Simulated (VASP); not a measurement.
# CuB3 (Pm-3n) in VASP: a series of runs, part 2 of 2

VASP 6.6.1.

## 4. Single point, PBE

This run uses another cell than the first one, of 7.82 Å³/atom.

Input file INCAR:

```
PREC = Accurate ; ENCUT = 600
EDIFF = 1E-6 ; ISMEAR = 0
SIGMA = 0.1 ; LREAL = False
LASPH = True ; NELM = 120
ALGO = Normal ; ISIF = 2
LWAVE = False ; LCHARG = False
GGA = PE ; NBANDS = 30
GGA_COMPAT = False
```

Input file KPOINTS:

```
regular mesh
0
Gamma
  4 4 4
```

Input file POSCAR:

```
CuB3
1.0
    3.9702380663      0.0000000000      0.0000000000
    0.0000000000      3.9702380663      0.0000000000
    0.0000000000      0.0000000000      3.9702380663
Cu B
2 6
Direct
    0.0000000000      0.0000000000      0.0000000000
    0.5000000000      0.5000000000      0.5000000000
    0.0000000000      0.5000000000      0.2500000000
    0.0000000000      0.5000000000      0.7500000000
    0.2500000000      0.0000000000      0.5000000000
    0.7500000000      0.0000000000      0.5000000000
    0.5000000000      0.7500000000      0.0000000000
    0.5000000000      0.2500000000      0.0000000000
```

Potentials or basis: VASP PAW PBE potentials, release 64 (Cu, B).

Run with:

```bash
> cat potpaw_PBE.64/Cu/POTCAR potpaw_PBE.64/B/POTCAR > POTCAR
> mpirun -np 1 vasp_std > vasp.out
```

OUTCAR:

```text
PREC = Accurate
   ENCUT = 600
   EDIFF = 1E-6
   ISMEAR = 0
   LREAL = False
   LASPH = True
   NELM = 120
   ISIF = 2
   GGA = PE

 ion  position               nearest neighbor table
   1  0.000  0.000  0.000-   3 2.22   4 2.22   5 2.22   6 2.22   7 2.22   8 2.22   5 2.22   6 2.22
                             3 2.22   4 2.22   7 2.22   8 2.22
   2  0.500  0.500  0.500-   3 2.22   4 2.22   5 2.22   6 2.22   7 2.22   8 2.22   7 2.22   8 2.22
                             5 2.22   6 2.22   3 2.22   4 2.22
   3  0.000  0.500  0.250-   4 1.99   4 1.99   1 2.22   2 2.22   1 2.22   2 2.22
   4  0.000  0.500  0.750-   3 1.99   3 1.99   1 2.22   2 2.22   1 2.22   2 2.22
   5  0.250  0.000  0.500-   6 1.99   6 1.99   1 2.22   1 2.22   2 2.22   2 2.22
   6  0.750  0.000  0.500-   5 1.99   5 1.99   1 2.22   1 2.22   2 2.22   2 2.22
   7  0.500  0.750  0.000-   8 1.99   8 1.99   1 2.22   2 2.22   2 2.22   1 2.22
   8  0.500  0.250  0.000-   7 1.99   7 1.99   1 2.22   2 2.22   2 2.22   1 2.22

  LATTYP: Found a simple cubic cell.
 ALAT       =     3.9702380663

  Lattice vectors:

 A1 = (   3.9702380663,   0.0000000000,   0.0000000000)
 A2 = (   0.0000000000,   3.9702380663,   0.0000000000)
 A3 = (   0.0000000000,   0.0000000000,   3.9702380663)

Analysis of symmetry for initial positions (statically):
=====================================================================
 Subroutine PRICEL returns:
 Original cell was already a primitive cell.

 Routine SETGRP: Setting up the symmetry group for a
 simple cubic supercell.

 Subroutine GETGRP returns: Found 48 space group operations
 (whereof 24 operations were pure point group operations)
 out of a pool of 48 trial point group operations.

The static configuration has the point symmetry T_h .
 The point group associated with its full space group is O_h .

Analysis of symmetry for dynamics (positions and initial velocities):
=====================================================================
 Subroutine PRICEL returns:
 Original cell was already a primitive cell.

 Routine SETGRP: Setting up the symmetry group for a
 simple cubic supercell.

 Subroutine GETGRP returns: Found 48 space group operations
 (whereof 24 operations were pure point group operations)
 out of a pool of 48 trial point group operations.

The dynamic configuration has the point symmetry T_h .
 The point group associated with its full space group is O_h .

 Subroutine INISYM returns: Found 48 space group operations
 (whereof 24 operations are pure point group operations),
 and found     1 'primitive' translations

----------------------------------------------------------------------------------------

                                     Primitive cell

  volume of cell :      62.5820

  direct lattice vectors                    reciprocal lattice vectors
     3.970238066  0.000000000  0.000000000     0.251874065  0.000000000  0.000000000
     0.000000000  3.970238066  0.000000000     0.000000000  0.251874065  0.000000000
     0.000000000  0.000000000  3.970238066     0.000000000  0.000000000  0.251874065

  length of vectors
     3.970238066  3.970238066  3.970238066     0.251874065  0.251874065  0.251874065

[... 54 lines left out ...]
  0.500000  0.500000  0.000000      3.000000
  0.250000  0.250000  0.250000      8.000000
  0.500000  0.250000  0.250000     12.000000
  0.500000  0.500000  0.250000      6.000000
  0.500000  0.500000  0.500000      1.000000
   k-points           NKPTS =     10   k-points in BZ     NKDIM =     10   number of bands    NBANDS=     30
   number of dos      NEDOS =    301   number of ions     NIONS =      8
   total plane-waves  NPLWV =  32768
   dimension x,y,z NGX =    32 NGY =   32 NGZ =   32
   dimension x,y,z NGXF=    64 NGYF=   64 NGZF=   64
   ions per type =               2   6
   NGX,Y,Z   is equivalent  to a cutoff of  13.40, 13.40, 13.40 a.u.
   NGXF,Y,Z  is equivalent  to a cutoff of  26.80, 26.80, 26.80 a.u.
 SYSTEM =  unknown system
   PREC   = accura    normal or accurate (medium, high low for compatibility)
   ISTART =      0    job   : 0-new  1-cont  2-samecut
   ICHARG =      2    charge: 1-file 2-atom 10-const
   ISPIN  =      1    spin polarized calculation?
   LNONCOLLINEAR =      F non collinear calculations
   LSORBIT =      F    spin-orbit coupling
   LASPH  =      T    aspherical Exc in radial PAW
   ENCUT  =  600.0 eV  44.10 Ry    6.64 a.u.   7.93  7.93  7.93*2*pi/ulx,y,z
   NELM   =    120;   NELMIN=  2; NELMDL= -5     # of ELM steps
   EDIFF  = 0.1E-05   stopping-criterion for ELM
   LREAL  =      F    real-space projection
   EDIFFG = 0.1E-04   stopping-criterion for IOM
   NSW    =      0    number of steps for IOM
   IBRION =     -1    ionic relax: 0-MD 1-quasi-New 2-CG
   NFREE  =      0    steps in history (QN), initial steepest desc. (CG)
   ISIF   =      2    stress and relaxation
   ISYM   =      2    0-nonsym 1-usesym 2-fastsym
   POTIM  = 0.5000    time-step for ionic-motion
   TEBEG  =    0.0;   TEEND  =   0.0 temperature during run
   PSTRESS=    0.0 pullay stress
   NELECT =      40.0000    total number of electrons
   NUPDOWN=      -1.0000    fix difference up-down
   EMIN   =  10.00;   EMAX   =-10.00  energy-range for DOS
   EFERMI =   0.00;   METHOD = LEGACY
   ISMEAR =     0;   SIGMA  =   0.10  broadening in eV -4-tet -1-fermi 0-gaus
   EFERMI_NEDOS =   21; number of points for ismear=-14 and -15
   IALGO  =     38    algorithm
   IMIX   =      4    mixing-type and parameters
     AMIX     =   0.40;   BMIX     =  1.00
     AMIX_MAG =   1.60;   BMIX_MAG =  1.00
  volume/ion in A,a.u.               =       7.82        52.79
  Fermi-wavevector in a.u.,A,eV,Ry     =   1.410192  2.664877 27.057114  1.988642
  Thomas-Fermi vector in A             =   2.532171
   LORBIT       =      0    0 simple, 1 ext, 2 COOP (PROOUT), +10 PAW based schemes
   GGA     = PE    functional components
   LHFCALC =     F    Hartree Fock is set to
   AEXX    =    0.0000 exact exchange contribution
   IVDW    =     0    specifies the selected vdW correction
   LEPSILON=     F    determine dielectric tensor
   LRPA    =     F    only Hartree local field effects (RPA)
 non-spin polarized calculation
 Gauss-broadening in eV      SIGMA  =   0.10
  energy-cutoff  :      600.00
  volume of cell :       62.58
 maximum number of plane-waves:      2176
 NGX is ok and might be reduce to    32

 number of electron      40.0000044 magnetization

 Free energy of the ion-electron system (eV)
  ---------------------------------------------------
  ext. energy  EPLUGINS =         0.00000000
  ---------------------------------------------------
  free energy    TOTEN  =       -37.84075609 eV

  energy without entropy =      -37.81430214  energy(sigma->0) =      -37.82752911

 E-fermi :   9.2875     XC(G=0): -12.7286

 val. band max:        9.2151361488   @ k =   0.2500   0.2500   0.0000
 cond. band min:       9.3212475439   @ k =   0.5000   0.2500   0.2500
 fundamental gap:      0.1061113951
 Fermi energy:         9.2874617195

 k-point     1 :       0.0000    0.0000    0.0000
  band No.  band energies     occupation
      1      -6.4861      2.00000
      2      -0.4706      2.00000
      3      -0.4706      2.00000
      4       1.5061      2.00000
      5       1.5061      2.00000
      6       1.5061      2.00000
[... 319 lines left out ...]
     29      14.8678      0.00000
     30      14.8678      0.00000

------------------------ aborting loop because EDIFF is reached ----------------------------------------

  FORCE on cell =-STRESS in cart. coord.  units (eV):
  Direction    XX          YY          ZZ          XY          YZ          ZX
  --------------------------------------------------------------------------------------
  -------------------------------------------------------------------------------------
  Total        0.0142271      0.0142271      0.0142271     -0.0000000      0.0000000      0.0000000
  in kB        0.3642319      0.3642319      0.3642319     -0.0000000      0.0000000      0.0000000
  external PRESSURE =       0.3642319 kB  Pullay stress =       0.0000000 kB

 VOLUME and BASIS-vectors are now :
 -----------------------------------------------------------------------------
  energy-cutoff  :      600.00
  volume of cell :       62.58
      direct lattice vectors                 reciprocal lattice vectors
     3.970238066  0.000000000  0.000000000     0.251874065  0.000000000  0.000000000
     0.000000000  3.970238066  0.000000000     0.000000000  0.251874065  0.000000000
     0.000000000  0.000000000  3.970238066     0.000000000  0.000000000  0.251874065

 POSITION                                       TOTAL-FORCE (eV/Angst)
 -----------------------------------------------------------------------------------
      0.00000      0.00000      0.00000         0.000000      0.000000      0.000000
      1.98512      1.98512      1.98512         0.000000      0.000000      0.000000
      0.00000      1.98512      0.99256         0.000000      0.000000      0.000000
      0.00000      1.98512      2.97768        -0.000000     -0.000000      0.000000
      0.99256      0.00000      1.98512        -0.000000     -0.000000     -0.000000
      2.97768      0.00000      1.98512         0.000000     -0.000000      0.000000
      1.98512      2.97768      0.00000        -0.000000      0.000000     -0.000000
      1.98512      0.99256      0.00000        -0.000000     -0.000000      0.000000
 -----------------------------------------------------------------------------------
    total drift:                                0.000000      0.000000     -0.000000

  FREE ENERGIE OF THE ION-ELECTRON SYSTEM (eV)
  ---------------------------------------------------
  free  energy   TOTEN  =       -37.8407560901 eV

  energy  without entropy=      -37.8143021353  energy(sigma->0) =      -37.82752911
```

Run time: 31 s. Hardware: 1 thread of Intel Xeon 8481C, shared host; peak memory 0.18 GiB.

Results:

```
Free energy            : -37.8408 eV
Pressure               : 0.0 GPa
Band gap on the k mesh : zero (bands 20 and 21 overlap by 4.78 eV)
```

Caveat: the k points lie up to 0.40 Å⁻¹ apart, too coarse for converged energies and pressures of a metal.

## 5. The runs side by side

| task | cell | gap on the mesh (eV) | pressure (GPa) |
| --- | --- | --- | --- |
| single point | a = 4.056 Å, 8 atoms | none | -12.2 |
| relaxation of cell and atoms | relaxed from a = 4.056 Å, 8 atoms | none | 0.0 |
| single point | a = 3.970 Å, 8 atoms | none | 0.0 |

Alike in all rows: level PBE; potentials or basis VASP PAW PBE potentials, release 64 (Cu, B); no spin polarisation; k mesh 4 × 4 × 4; cutoff (eV) 600; smearing gaussian 0.1 eV.

Caveats: all runs use coarse meshes.

Absolute energies hang on the potentials; compare differences alone.

The gap in the log of VASP goes by the Fermi energy; the results here count the filled bands.